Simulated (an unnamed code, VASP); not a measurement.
## Two plane-wave programs on C

```xyz
2
Lattice="2.4562 0.0000 0.0000 -1.2281 2.1271 0.0000 0.0000 0.0000 8.5238" Properties=species:S:1:pos:R:3 pbc="T T T"
C     0.0000    1.4181    0.0000
C     1.2281    0.7090    0.0000
```

Alike in both runs: task relaxation of cell and atoms; functional LDA; k mesh 15 × 15 × 4; no spin polarisation.

|  | VASP | unnamed code |
| --- | --- | --- |
| version | VASP 6.6.1 | unnamed code |
| potentials or method | VASP PAW LDA potentials, release 64 (C), cutoff 600 eV | plane waves, PAW |
| occupations | fermi-dirac, width 0.1 eV | fermi-dirac |
| valence electrons in the cell | 8 | 8 |

```csv
,VASP,unnamed code,unnamed code less VASP
relaxed volume (Å³/atom),9.23,22.06,+12.828
relaxed cell length with the largest relative difference (Å),3.565,8.524,+4.9591
```

LDA's correlation is that of Perdew and Zunger in VASP and of Perdew and Wang (1992) in the unnamed code. One of these differences is far larger than is usual between the two programs; its cause wasn't traced.

Noted on VASP's run: the volume moved by over 15 %.
